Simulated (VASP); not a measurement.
# Hg3CO (Pm-3m) in VASP: vibrations by perturbation theory with LDA

Aim: the vibrations by perturbation theory of Hg3CO with LDA.

Program: VASP 6.6.1. These are calculated values, not measurements. Logs are shortened: lines on timing, memory, paths and dates and some standing lists are left out, and cuts for length are marked.

### Step 1. The cell of the first run

The structure is cubic, space group Pm-3m (No. 221). The conventional cell has a = 4.576 Å, b = 4.576 Å, c = 4.576 Å, α = 90.00°, β = 90.00°, γ = 90.00°. Within 4.3 Å of C (site symmetry m-3m) lie 12 Hg at 3.24 Å and 8 O at 3.96 Å. Within 3.0 Å of O (site symmetry m-3m) lie 6 Hg at 2.29 Å. Hg (site symmetry 4/mmm) has 2 O at 2.29 Å within 3.0 Å.

### Step 2. Vibrations by perturbation theory, LDA

Input file INCAR:

```
SYSTEM = Hg3CO
ALGO = Normal
EDIFF = 1E-8
ENCUT = 600
GGA_COMPAT = .FALSE.
IBRION = 8
ISIF = 2
ISMEAR = -1
LASPH = .TRUE.
LCHARG = .TRUE.
LREAL = .FALSE.
LWAVE = .FALSE.
NBANDS = 31
NELM = 120
NSW = 1
PREC = Accurate
SIGMA = 0.15
```

Input file KPOINTS:

```
k-points
0
G
  8 8 8
  0 0 0
```

Input file POSCAR:

```
Hg3CO
1.0
    4.5759000000      0.0000000000      0.0000000000
    0.0000000000      4.5759000000      0.0000000000
    0.0000000000      0.0000000000      4.5759000000
C O Hg
1 1 3
Direct
    0.0000000000      0.0000000000      0.0000000000
    0.5000000000      0.5000000000      0.5000000000
    0.5000000000      0.5000000000      0.0000000000
    0.5000000000      0.0000000000      0.5000000000
    0.0000000000      0.5000000000      0.5000000000
```

Potentials or basis: VASP PAW LDA potentials, release 64 (C, O, Hg).

Launch:

```sh
> cat potpaw_LDA.64/C/POTCAR potpaw_LDA.64/O/POTCAR potpaw_LDA.64/Hg/POTCAR > POTCAR
> mpirun -np 1 vasp_std > vasp.out
```

OUTCAR:

```text
SYSTEM = Hg3CO
   EDIFF = 1E-8
   ENCUT = 600
   IBRION = 8
   ISIF = 2
   ISMEAR = -1
   LASPH = .TRUE.
   LREAL = .FALSE.
   NELM = 120
   NSW = 1
   PREC = Accurate

 ion  position               nearest neighbor table
   1  0.000  0.000  0.000-
   2  0.500  0.500  0.500-   3 2.29   4 2.29   5 2.29   3 2.29   4 2.29   5 2.29
   3  0.500  0.500  0.000-   2 2.29   2 2.29   5 3.24   4 3.24   4 3.24   5 3.24   4 3.24   4 3.24
                             5 3.24   5 3.24
   4  0.500  0.000  0.500-   2 2.29   2 2.29   5 3.24   3 3.24   3 3.24   3 3.24   5 3.24   3 3.24
                             5 3.24   5 3.24
   5  0.000  0.500  0.500-   2 2.29   2 2.29   4 3.24   3 3.24   4 3.24   3 3.24   3 3.24   4 3.24
                             3 3.24   4 3.24

  LATTYP: Found a simple cubic cell.
 ALAT       =     4.5759000000

  Lattice vectors:

 A1 = (   4.5759000000,   0.0000000000,   0.0000000000)
 A2 = (   0.0000000000,   4.5759000000,   0.0000000000)
 A3 = (   0.0000000000,   0.0000000000,   4.5759000000)

Analysis of symmetry for initial positions (statically):
=====================================================================
 Subroutine PRICEL returns:
 Original cell was already a primitive cell.

 Routine SETGRP: Setting up the symmetry group for a
 simple cubic supercell.

 Subroutine GETGRP returns: Found 48 space group operations
 (whereof 48 operations were pure point group operations)
 out of a pool of 48 trial point group operations.

The static configuration has the point symmetry O_h .

Analysis of symmetry for dynamics (positions and initial velocities):
[... 1039 lines left out ...]
  ---------------------------------------------------
  free energy    TOTEN  =        -0.38067410 eV

  energy without entropy =       -0.38067409

------------------------ aborting loop because EDIFF is reached ----------------------------------------

 INTERNAL STRAIN TENSOR  FOR ION    3  DIRECTION 3   (eV/Angst):
 -----------------------------------------------------------------------------
    -0.01880  0.00000  0.00000
     0.00000 -0.01880 -0.00000
     0.00000 -0.00000  0.09220

 INTERNAL STRAIN TENSOR FOR ION    5 for displacements in x,y,z  (eV/Angst):
          X           Y           Z          XY          YZ          ZX
  --------------------------------------------------------------------------------
  x     0.00000     0.00000     0.00000     0.00000     0.00000     0.00000
  y     0.00000     0.00000     0.00000     0.00000     0.00000     0.00000
  z     0.00000     0.00000     0.00000     0.00000     0.00000     0.00000

 SECOND DERIVATIVES (NOT SYMMETRIZED)
 ------------------------------------
               1X          1Y          1Z          2X          2Y          2Z          3X          3Y          3Z          4X          4Y          4Z          5X          5Y          5Z
  1X     1.836703   -0.000000    0.000000    0.173856    0.000000   -0.000000   -1.129393    0.000000   -0.000000   -1.129393    0.000000   -0.000000    0.248227    0.000000   -0.000000
  1Y    -0.000000    1.836703    0.000000    0.000000    0.173856    0.000000    0.000000   -1.129393   -0.000000    0.000000    0.248227   -0.000000    0.000000   -1.129393   -0.000000
  1Z     0.000000    0.000000    1.836703    0.000000    0.000000    0.173856   -0.000000   -0.000000    0.248227   -0.000000   -0.000000   -1.129393   -0.000000   -0.000000   -1.129393
  2X     0.169345   -0.000000    0.000000   -4.587377    0.000000    0.000000   -2.231348    0.000000    0.000000   -2.231348   -0.000000    0.000000    8.880728    0.000000    0.000000
  2Y     0.000000    0.169345   -0.000000    0.000000   -4.587377   -0.000000   -0.000000   -2.231348   -0.000000   -0.000000    8.880728   -0.000000    0.000000   -2.231348   -0.000000
  2Z    -0.000000   -0.000000    0.169345   -0.000000    0.000000   -4.587377    0.000000    0.000000    8.880728    0.000000    0.000000   -2.231348    0.000000    0.000000   -2.231348
  3X    -1.130447    0.000000    0.000000   -2.215584    0.000000    0.000000    2.270486    0.000000    0.000000   -0.542890    0.000000    0.000000    1.618435    0.000000    0.000000
  3Y     0.000000   -1.130447    0.000000    0.000000   -2.215584    0.000000    0.000000    2.270486    0.000000    0.000000    1.618435    0.000000    0.000000   -0.542890    0.000000
  3Z    -0.000000   -0.000000    0.248910    0.000000    0.000000    8.886381    0.000000    0.000000  -12.380656    0.000000    0.000000    1.622682    0.000000    0.000000    1.622682
  4X    -1.130447    0.000000    0.000000   -2.215584    0.000000    0.000000   -0.542890    0.000000    0.000000    2.270486    0.000000    0.000000    1.618435    0.000000    0.000000
  4Y    -0.000000    0.248910   -0.000000   -0.000000    8.886381   -0.000000    0.000000    1.622682    0.000000    0.000000  -12.380656    0.000000   -0.000000    1.622682    0.000000
  4Z     0.000000    0.000000   -1.130447    0.000000    0.000000   -2.215584    0.000000    0.000000    1.618435    0.000000    0.000000    2.270486    0.000000    0.000000   -0.542890
  5X     0.248910   -0.000000   -0.000000    8.886381   -0.000000    0.000000    1.622682    0.000000    0.000000    1.622682   -0.000000    0.000000  -12.380656    0.000000    0.000000
  5Y     0.000000   -1.130447    0.000000    0.000000   -2.215584    0.000000    0.000000   -0.542890    0.000000    0.000000    1.618435    0.000000    0.000000    2.270486    0.000000
  5Z     0.000000    0.000000   -1.130447    0.000000    0.000000   -2.215584    0.000000    0.000000    1.618435    0.000000    0.000000   -0.542890    0.000000    0.000000    2.270486

 Eigenvectors and eigenvalues of the dynamical matrix
 ----------------------------------------------------

   1 f  =    9.573635 THz    60.152921 2PiTHz  319.342081 cm-1    39.593354 meV
             X         Y         Z           dx          dy          dz
      0.000000  0.000000  0.000000    -0.001156    0.007675    0.000000
      2.287950  2.287950  2.287950     0.131564   -0.873489   -0.000000
      2.287950  2.287950  0.000000     0.014793   -0.098214    0.000000
      2.287950  0.000000  2.287950     0.014793    0.442135    0.000000
      0.000000  2.287950  2.287950    -0.066594   -0.098214   -0.000000
[... 105 lines left out ...]
  15 f/i=    6.291191 THz    39.528719 2PiTHz  209.851543 cm-1    26.018264 meV
             X         Y         Z           dx          dy          dz
      0.000000  0.000000  0.000000    -0.967265   -0.042659   -0.001545
      2.287950  2.287950  2.287950    -0.077546   -0.003420   -0.000124
      2.287950  2.287950  0.000000     0.161663    0.007130   -0.000103
      2.287950  0.000000  2.287950     0.161663   -0.002848    0.000258
      0.000000  2.287950  2.287950    -0.064588    0.007130    0.000258

--------------------------------------------------------------------------------------------------------

 ELASTIC MODULI CONTR FROM IONIC RELAXATION (kBar)
 Direction    XX          YY          ZZ          XY          YZ          ZX
 --------------------------------------------------------------------------------
 XX           0.0000      0.0000      0.0000      0.0000      0.0000      0.0000
 YY           0.0000      0.0000      0.0000      0.0000      0.0000      0.0000
 ZZ           0.0000      0.0000      0.0000      0.0000      0.0000      0.0000
 XY           0.0000      0.0000      0.0000      0.0000      0.0000      0.0000
 YZ           0.0000      0.0000      0.0000      0.0000      0.0000      0.0000
 ZX           0.0000      0.0000      0.0000      0.0000      0.0000      0.0000
 --------------------------------------------------------------------------------
```

It took 31 min on 1 thread of Oxide Virtual Turin-like, shared host; peak memory 0.93 GiB.

What came out:

| Property | Result |
| --- | --- |
| Highest phonon frequency at Γ, LO-TO splitting left out | 319 cm⁻¹ |
| Most unstable mode | 210i cm⁻¹ |

Phonon frequencies in cm⁻¹ (negative: imaginary):
```tsv
q point	frequencies
(0.000, 0.000, 0.000)	-210 -210 -210 -84 -84 -84 -62 -62 -62 0 0 0 319 319 319
```

Caveat: the cell stands under pressure or tension, which shifts response properties; some modes are imaginary; spin-orbit coupling is left out, which moves the levels of the heavy elements.
